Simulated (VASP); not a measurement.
# HPbNO4 (P1) in VASP: notebook

HPbNO4 is run at these levels: PBE; tasks: single point, molecular dynamics.

All numbers are computed with VASP 6.6.1; they aren't measurements. Logs are shortened: lines on timing, memory, paths and dates and some standing lists are left out, and cuts for length are marked.

### Step 1. The cell of the first run

The typed cell holds 7 atoms: a = 3.858 Å, b = 5.535 Å, c = 6.055 Å, α = 106.62°, β = 93.97°, γ = 90.45°.

### Step 2. Single point, PBE

INCAR

```
SYSTEM = HPbNO4
ALGO = Normal ; EDIFF = 1E-6
ENCUT = 520 ; GGA = PE
GGA_COMPAT = .False. ; ISIF = 2
ISMEAR = -1 ; LASPH = .True.
LCHARG = .False. ; LREAL = .False.
LWAVE = .False. ; NBANDS = 31
NELM = 120 ; PREC = Accurate
SIGMA = 0.05
```

KPOINTS

```
k-points
0
Gamma
  3 2 2
  0 0 0
```

POSCAR

```
HPbNO4
1.0
    3.8540400000      0.1438400000      0.0901200000
   -0.2532000000      5.5269800000      0.1647100000
   -0.4819700000     -1.9272000000      5.7202500000
H Pb N O
1 1 1 4
Direct
    0.1002593940      0.6492506454      0.5517095493
    0.6111554054      0.5207172706      0.1507786081
    0.9139448210      0.9636009604      0.9565867888
    0.0111191894      0.1414628345      0.8808855549
    0.7225111078      0.0133920066      0.1309788036
    0.0023000891      0.7361350603      0.8681644876
    0.1160242869      0.5933386514      0.3805753388
```

Potentials or basis: VASP PAW PBE potentials, release 64 (H, Pb_d, N, O).

Command:

```
$ cat potpaw_PBE.64/H/POTCAR potpaw_PBE.64/Pb_d/POTCAR potpaw_PBE.64/N/POTCAR potpaw_PBE.64/O/POTCAR > POTCAR
$ mpirun -np 1 vasp_std > vasp.out
```

OUTCAR:

```text
SYSTEM = HPbNO4
   EDIFF = 1E-6
   ENCUT = 520
   GGA = PE
   ISIF = 2
   ISMEAR = -1
   LASPH = .True.
   LREAL = .False.
   NELM = 120
   PREC = Accurate

 ion  position               nearest neighbor table
   1  0.100  0.649  0.552-   7 1.00
   2  0.611  0.521  0.151-   7 2.28   7 2.41   5 2.79   4 2.81   5 2.81   6 2.85
   3  0.914  0.964  0.957-   4 1.26   6 1.28   5 1.30
   4  0.011  0.141  0.881-   3 1.26   2 2.81
   5  0.723  0.013  0.131-   3 1.30   2 2.79   2 2.81
   6  0.002  0.736  0.868-   3 1.28   2 2.85
   7  0.116  0.593  0.381-   1 1.00   2 2.28   2 2.41

  LATTYP: Found a triclinic cell.
 ALAT       =     6.9506566964
 B/A-ratio  =     0.5550232440
 C/A-ratio  =     0.7963604173
 COS(alpha) =     0.0077737674
 COS(beta)  =     0.2535091708
 COS(gamma) =     0.4946358889

  Lattice vectors:

 A1 = (  -3.3720700000,   1.7833600000,  -5.8103700000)
 A2 = (  -3.8540400000,  -0.1438400000,  -0.0901200000)
 A3 = (  -0.2532000000,   5.5269800000,   0.1647100000)

Analysis of symmetry for initial positions (statically):
=====================================================================
 Subroutine PRICEL returns:
 Original cell was already a primitive cell.

 Routine SETGRP: Setting up the symmetry group for a
 triclinic supercell.

 Subroutine GETGRP returns: Found  1 space group operations
 (whereof  1 operations were pure point group operations)
 out of a pool of  2 trial point group operations.

The static configuration has the point symmetry C_1 .

Analysis of symmetry for dynamics (positions and initial velocities):
=====================================================================
 Subroutine PRICEL returns:
 Original cell was already a primitive cell.

 Routine SETGRP: Setting up the symmetry group for a
 triclinic supercell.

 Subroutine GETGRP returns: Found  1 space group operations
 (whereof  1 operations were pure point group operations)
 out of a pool of  2 trial point group operations.

The dynamic configuration has the point symmetry C_1 .

 Subroutine INISYM returns: Found  1 space group operations
 (whereof  1 operations are pure point group operations),
 and found     1 'primitive' translations

[... 87 lines left out ...]
   EDIFF  = 0.1E-05   stopping-criterion for ELM
   LREAL  =      F    real-space projection
   EDIFFG = 0.1E-04   stopping-criterion for IOM
   NSW    =      0    number of steps for IOM
   IBRION =     -1    ionic relax: 0-MD 1-quasi-New 2-CG
   NFREE  =      0    steps in history (QN), initial steepest desc. (CG)
   ISIF   =      2    stress and relaxation
   ISYM   =      2    0-nonsym 1-usesym 2-fastsym
   POTIM  = 0.5000    time-step for ionic-motion
   TEBEG  =    0.0;   TEEND  =   0.0 temperature during run
   PSTRESS=    0.0 pullay stress
   NELECT =      44.0000    total number of electrons
   NUPDOWN=      -1.0000    fix difference up-down
   EMIN   =  10.00;   EMAX   =-10.00  energy-range for DOS
   EFERMI =   0.00;   METHOD = LEGACY
   ISMEAR =    -1;   SIGMA  =   0.05  broadening in eV -4-tet -1-fermi 0-gaus
   EFERMI_NEDOS =   21; number of points for ismear=-14 and -15
   IALGO  =     38    algorithm
   IMIX   =      4    mixing-type and parameters
     AMIX     =   0.40;   BMIX     =  1.00
     AMIX_MAG =   1.60;   BMIX_MAG =  1.00
  volume/ion in A,a.u.               =      17.65       119.11
  Fermi-wavevector in a.u.,A,eV,Ry     =   1.160402  2.192842 18.320693  1.346533
  Thomas-Fermi vector in A             =   2.296985
   LORBIT       =      0    0 simple, 1 ext, 2 COOP (PROOUT), +10 PAW based schemes
   GGA     = PE    functional components
   LHFCALC =     F    Hartree Fock is set to
   AEXX    =    0.0000 exact exchange contribution
   IVDW    =     0    specifies the selected vdW correction
   LEPSILON=     F    determine dielectric tensor
   LRPA    =     F    only Hartree local field effects (RPA)
 non-spin polarized calculation
  energy-cutoff  :      520.00
  volume of cell :      123.55
 maximum number of plane-waves:      3341
 NGX is ok and might be reduce to    30

 number of electron      44.0000005 magnetization

 Free energy of the ion-electron system (eV)
  ---------------------------------------------------
  ext. energy  EPLUGINS =         0.00000000
  ---------------------------------------------------
  free energy    TOTEN  =       -40.36673821 eV

  energy without entropy =      -40.36673820  energy(sigma->0) =      -40.36673821

 E-fermi :   0.4326     XC(G=0):  -7.5713

 val. band max:       -0.7347504155   @ k =   0.3333   0.5000   0.5000
 cond. band min:       2.2650048734   @ k =   0.3333  -0.0000   0.5000
 fundamental gap:      2.9997552889
 Fermi energy:         0.4325592096

 k-point     1 :       0.0000    0.0000    0.0000
  band No.  band energies     occupation
      1     -26.1683      2.00000
      2     -20.9792      2.00000
      3     -20.5576      2.00000
      4     -18.0287      2.00000
      5     -15.7814      2.00000
      6     -15.7552      2.00000
[... 261 lines left out ...]
     30       9.7434      0.00000
     31      10.2097      0.00000

------------------------ aborting loop because EDIFF is reached ----------------------------------------

  FORCE on cell =-STRESS in cart. coord.  units (eV):
  Direction    XX          YY          ZZ          XY          YZ          ZX
  --------------------------------------------------------------------------------------
  -------------------------------------------------------------------------------------
  Total       -0.7342344     -0.8994598     -1.4623591      0.0931083     -0.0858175      0.6377330
  in kB       -9.5212420    -11.6638154    -18.9632576      1.2073894     -1.1128449      8.2698535
  external PRESSURE =     -13.3827716 kB  Pullay stress =       0.0000000 kB

 VOLUME and BASIS-vectors are now :
 -----------------------------------------------------------------------------
  energy-cutoff  :      520.00
  volume of cell :      123.55
      direct lattice vectors                 reciprocal lattice vectors
     3.854040000  0.143840000  0.090120000     0.258457951  0.011080161  0.025509840
    -0.253200000  5.526980000  0.164710000    -0.008065233  0.178786348  0.059555063
    -0.481970000 -1.927200000  5.720250000    -0.003839658 -0.005322572  0.172700798

 POSITION                                       TOTAL-FORCE (eV/Angst)
 -----------------------------------------------------------------------------------
     -0.04389      2.53956      3.27189         0.122664      0.058150     -0.637048
      2.15090      2.67532      1.00334        -0.072293      0.003731      0.198378
      2.81735      3.61373      5.71300        -0.249615      0.109000      0.528549
     -0.41752     -0.91418      5.06319        -0.007998     -0.431798     -0.074076
      2.71807     -0.07448      0.81655         0.418983     -0.092586     -0.589252
     -0.59595      2.39581      5.08757        -0.144868      0.388439      0.127502
      0.11350      2.56262      2.28517        -0.066872     -0.034936      0.445947
 -----------------------------------------------------------------------------------
    total drift:                               -0.000324      0.000518      0.000671

  FREE ENERGIE OF THE ION-ELECTRON SYSTEM (eV)
  ---------------------------------------------------
  free  energy   TOTEN  =       -40.3667382050 eV

  energy  without entropy=      -40.3667382050  energy(sigma->0) =      -40.36673821
```

Run time: 32 s. Hardware: 1 thread of Intel Xeon 8481C, shared host; peak memory 0.25 GiB.

What came out:

- Free energy: -40.3667 eV
- Pressure: -1.3 GPa
- Largest force: 0.729 eV/Å
- Band gap on the k mesh: 3.00 eV (least direct gap 3.09 eV)

Forces on the atoms (eV/Å):
```
H    0.123  0.058 -0.637
Pb  -0.072  0.004  0.198
N   -0.250  0.109  0.529
O   -0.008 -0.432 -0.074
O    0.419 -0.093 -0.589
O   -0.145  0.388  0.128
O   -0.067 -0.035  0.446
```

Caveat: the k points lie up to 0.59 Å⁻¹ apart; spin-orbit coupling is left out, which moves the levels of the heavy elements.

### Step 3. Single point, PBE

INCAR

```
SYSTEM = HPbNO4
ALGO     = Normal         ! electronic algorithm
EDIFF    = 1E-6           ! SCF threshold, eV
ENCUT    = 520            ! plane-wave cutoff, eV
GGA      = PE             ! functional
GGA_COMPAT= .False.      
ISIF     = 2              ! what is computed and relaxed
ISMEAR   = -1             ! smearing method
LASPH    = .True.         ! aspherical terms in the spheres
LCHARG   = .False.        ! write CHGCAR
LREAL    = .False.        ! projectors in reciprocal space
LWAVE    = .False.        ! write WAVECAR
NBANDS   = 31             ! bands
NELM     = 120            ! most SCF steps
PREC     = Accurate       ! precision mode
SIGMA    = 0.05           ! smearing width, eV
```

KPOINTS is that of step 2.

POSCAR

```
HPbNO4
1.0
    3.8540400000      0.1438400000      0.0901200000
   -0.2532000000      5.5269800000      0.1647100000
   -0.4819700000     -1.9272000000      5.7202500000
H Pb N O
1 1 1 4
Direct
    0.0928077126      0.6389748146      0.5490761116
    0.6120163670      0.5201721479      0.1505777773
    0.9117491709      0.9650193978      0.9552064717
    0.0081275376      0.1455757331      0.8810093558
    0.7220106133      0.0157491719      0.1323673541
    0.0003270913      0.7359454618      0.8662224458
    0.1127323566      0.5935228459      0.3849804488
```

Potentials or basis: VASP PAW PBE potentials, release 64 (H, Pb_d, N, O).

Command:

```
$ cat potpaw_PBE.64/H/POTCAR potpaw_PBE.64/Pb_d/POTCAR potpaw_PBE.64/N/POTCAR potpaw_PBE.64/O/POTCAR > POTCAR
$ mpirun -np 1 vasp_std > vasp.out
```

It took 41 s on 1 thread of Intel Xeon 8481C, shared host; peak memory 0.25 GiB.

It converged, with:

```yaml
Free_energy: -40.3237 eV
Pressure: -1.5 GPa
Largest_force: 1.404 eV/Å
Band_gap_on_the_k_mesh: 2.95 eV (least direct gap 3.04 eV)
```

Forces in eV/Å, atoms in the order of the input:
```
H   -0.121  0.014  1.009
Pb  -0.093  0.017  0.315
N   -0.231  0.051  0.685
O   -0.060 -0.858 -0.077
O    0.632 -0.134 -0.930
O   -0.348  0.875  0.385
O    0.222  0.035 -1.386
```

Stress tensor (GPa, compression positive):
```
-1.47  0.28  0.93
 0.28 -2.62 -0.41
 0.93 -0.41 -0.43
```

Levels at points of the mesh, in eV from the valence-band top:
```
           k point  band 19  band 20  band 21  band 22  band 23  band 24  band 25  band 26
(0.00, 0.00, 0.00)    -1.69    -1.24    -0.60    -0.42     3.21     4.47     5.88     5.93
(0.00, 0.50, 0.00)    -1.29    -1.11    -0.73    -0.59     3.27     4.42     4.73     7.50
(0.00, 0.00, 0.50)    -1.34    -1.15    -0.60    -0.41     3.10     3.83     5.86     6.92
(0.00, 0.50, 0.50)    -1.33    -0.95    -0.65    -0.60     3.25     4.12     4.71     7.57
```

Caveat: the k points lie up to 0.59 Å⁻¹ apart; spin-orbit coupling is left out, which moves the levels of the heavy elements; forces of over 1 eV/Å act on the atoms, so gaps and moduli don't describe the material at rest. A k mesh can miss the band edges.

### Step 4. Molecular dynamics, PBE

INCAR

```
  PREC = Normal
  ENCUT = 440
  EDIFF = 1E-5
  ISMEAR = -1
  SIGMA = 0.05
  LREAL = F
  LASPH = T
  NELM = 120
  ALGO = Normal
  ISIF = 2
  LWAVE = F
  LCHARG = F
  GGA = PE
  NBANDS = 31
  IBRION = 0
  NSW = 20
  POTIM = 0.5
  TEBEG = 300.0
  TEEND = 300.0
  ISYM = 0
  NELMIN = 4
  RANDOM_SEED = 1500 0 0
  MDALGO = 1
  ANDERSEN_PROB = 0.0
  GGA_COMPAT = F
  MAXMIX = 40
```

KPOINTS

```
regular mesh
0
Gamma
  3 2 2
```

POSCAR

```
HPbNO4
1.0
    3.8540400000      0.1438400000      0.0901200000
   -0.2532000000      5.5269800000      0.1647100000
   -0.4819700000     -1.9272000000      5.7202500000
H Pb N O
1 1 1 4
Direct
    0.1091300000      0.6571800000      0.5446300000
    0.6102900000      0.5212700000      0.1510000000
    0.9158000000      0.9626300000      0.9586700000
    0.0138400000      0.1363900000      0.8808400000
    0.7239800000      0.0105700000      0.1285800000
    0.0038900000      0.7373200000      0.8704300000
    0.1192700000      0.5932400000      0.3765100000
```

Potentials or basis: VASP PAW PBE potentials, release 64 (H, Pb_d, N, O).

Command:

```
$ cat potpaw_PBE.64/H/POTCAR potpaw_PBE.64/Pb_d/POTCAR potpaw_PBE.64/N/POTCAR potpaw_PBE.64/O/POTCAR > POTCAR
$ mpirun -np 1 vasp_std > vasp.out
```

OUTCAR:

```text
PREC = Normal
   ENCUT = 440
   EDIFF = 1E-5
   ISMEAR = -1
   LREAL = F
   LASPH = T
   NELM = 120
   ISIF = 2
   GGA = PE
   IBRION = 0
   NSW = 20
   POTIM = 0.5
   TEBEG = 300.0
   ISYM = 0
   NELMIN = 4

 ion  position               nearest neighbor table
   1  0.109  0.657  0.545-   7 0.98
   2  0.610  0.521  0.151-   7 2.28   7 2.38   5 2.78   5 2.83   4 2.84   6 2.85
   3  0.916  0.963  0.959-   4 1.25   6 1.27   5 1.28
   4  0.014  0.136  0.881-   3 1.25   2 2.84
   5  0.724  0.011  0.129-   3 1.28   2 2.78   2 2.83
   6  0.004  0.737  0.870-   3 1.27   2 2.85
   7  0.119  0.593  0.377-   1 0.98   2 2.28   2 2.38

IMPORTANT INFORMATION: All symmetrisations will be switched off!
NOSYMM: (Re-)initialisation of all symmetry stuff for point group C_1.

----------------------------------------------------------------------------------------

                                     Primitive cell

  volume of cell :     123.5525

  direct lattice vectors                    reciprocal lattice vectors
     3.854040000  0.143840000  0.090120000     0.258457951  0.011080161  0.025509840
    -0.253200000  5.526980000  0.164710000    -0.008065233  0.178786348  0.059555063
    -0.481970000 -1.927200000  5.720250000    -0.003839658 -0.005322572  0.172700798

[... 132 lines left out ...]
  Total       -0.7338820     -0.0018970     -0.5688926      0.0231501      0.0222372     -0.3892314
  in kB       -9.5166727     -0.0245999     -7.3771603      0.3002005      0.2883623     -5.0473890
  external PRESSURE =      -5.6394776 kB  Pullay stress =       0.0000000 kB
[... 130 lines left out ...]
  ENERGY OF THE ELECTRON-ION-THERMOSTAT SYSTEM (eV)
  ---------------------------------------------------
% ion-electron   TOTEN  =       -40.393080  see above
  kinetic energy EKIN   =         0.226147
  kin. lattice  EKIN_LAT=         0.000000  (temperature  291.59 K)
  nose potential ES     =         0.000000
  nose kinetic   EPS    =         0.000000
  ---------------------------------------------------
  total energy   ETOTAL =       -40.166932 eV

[... ionic steps 4 to 17 ...]

--------------------------------------- Ionic step       18  -------------------------------------------

 number of electron      43.9999988 magnetization

------------------------ aborting loop because EDIFF is reached ----------------------------------------
[... 97 lines left out ...]
--------------------------------------- Ionic step       20  -------------------------------------------

 number of electron      43.9999988 magnetization

 Free energy of the ion-electron system (eV)
  ---------------------------------------------------
  ext. energy  EPLUGINS =         0.00000000
  ---------------------------------------------------
  free energy    TOTEN  =       -40.29668589 eV

  energy without entropy =      -40.29668589  energy(sigma->0) =      -40.29668589

 E-fermi :   0.3885     XC(G=0):  -7.5595

 val. band max:       -0.8217514969   @ k =   0.3333   0.5000   0.5000
 cond. band min:       2.3998798182   @ k =   0.3333  -0.0000   0.5000
 fundamental gap:      3.2216313152
 Fermi energy:         0.3885199177

 k-point     1 :       0.0000    0.0000    0.0000
  band No.  band energies     occupation
      1     -26.6125      2.00000
      2     -21.1965      2.00000
      3     -20.8551      2.00000
      4     -18.1192      2.00000
      5     -15.8445      2.00000
      6     -15.8196      2.00000
[... 301 lines left out ...]
  ENERGY OF THE ELECTRON-ION-THERMOSTAT SYSTEM (eV)
  ---------------------------------------------------
% ion-electron   TOTEN  =       -40.296686  see above
  kinetic energy EKIN   =         0.129874
  kin. lattice  EKIN_LAT=         0.000000  (temperature  167.46 K)
  nose potential ES     =         0.000000
  nose kinetic   EPS    =         0.000000
  ---------------------------------------------------
  total energy   ETOTAL =       -40.166812 eV
```

Run time: 1.9 min. Hardware: 1 thread of Intel Xeon 8481C, shared host; peak memory 0.21 GiB.

Step by step:
| step | potential energy change (eV) | largest force (eV/Å) | pressure (GPa) | volume (Å³) | temperature (K) |
| --- | --- | --- | --- | --- | --- |
| 1 | 0.0000 | 0.4665 | -0.56 | 123.55 | 299 |
| 2 | 0.0021 | 0.5039 | -0.42 | 123.55 | 296 |
| 3 | 0.0058 | 0.6578 | -0.34 | 123.55 | 292 |
| 4 | 0.0111 | 0.8375 | -0.25 | 123.55 | 285 |
| 5 | 0.0178 | 1.0114 | -0.18 | 123.55 | 276 |
| 6 | 0.0257 | 1.1800 | -0.12 | 123.55 | 266 |
| 7 | 0.0345 | 1.3388 | -0.07 | 123.55 | 255 |
| 8 | 0.0439 | 1.4860 | -0.03 | 123.55 | 243 |
| 9 | 0.0534 | 1.6186 | 0.00 | 123.55 | 230 |
| 10 | 0.0627 | 1.7346 | 0.03 | 123.55 | 218 |
| 11 | 0.0714 | 1.8308 | 0.05 | 123.55 | 207 |
| 12 | 0.0791 | 1.9067 | 0.06 | 123.55 | 197 |
| 13 | 0.0858 | 1.9603 | 0.07 | 123.55 | 189 |
| 14 | 0.0913 | 1.9913 | 0.06 | 123.55 | 182 |
| 15 | 0.0957 | 1.9994 | 0.04 | 123.55 | 176 |
| 16 | 0.0989 | 1.9841 | 0.01 | 123.55 | 172 |
| 17 | 0.1012 | 1.9467 | -0.04 | 123.55 | 169 |
| 18 | 0.1024 | 1.8885 | -0.11 | 123.55 | 167 |
| 19 | 0.1027 | 1.8101 | -0.20 | 123.55 | 167 |
| 20 | 0.1022 | 1.7139 | -0.31 | 123.55 | 167 |

Caveat: the k points lie up to 0.59 Å⁻¹ apart; the cutoff is under 1.25 times the usual one of these potentials, so pressure, stress and relaxed cells hold a basis-set (Pulay) error; the standard files for N, O and F lose accuracy on very short bonds; spin-orbit coupling is left out, which moves the levels of the heavy elements.

### Step 5. Overview

```csv
task,cell,cutoff (eV),gap on the mesh (eV),pressure (GPa),largest force (eV/Å)
single point,"as given, atomic positions A",520,3.00,-1.3,0.73
single point,"as given, atomic positions B",520,2.95,-1.5,1.40
molecular dynamics,"as given, atomic positions C",440,-,-,-
```

Alike in all rows: level PBE; potentials or basis VASP PAW PBE potentials, release 64 (H, Pb_d, N, O); no spin polarisation; k mesh 3 × 2 × 2; smearing fermi-dirac 0.05 eV.

Caveats: all runs use coarse meshes; spin-orbit coupling is left out, which moves the levels of the heavy elements; forces of over 1 eV/Å act on the atoms, so gaps and moduli don't describe the material at rest (at least some runs); the cutoff is under 1.25 times the usual one of these potentials, so pressure, stress and relaxed cells hold a basis-set (Pulay) error (at least some runs); the standard files for N, O and F lose accuracy on very short bonds (at least some runs).

Absolute energies hang on the potentials; compare differences alone.
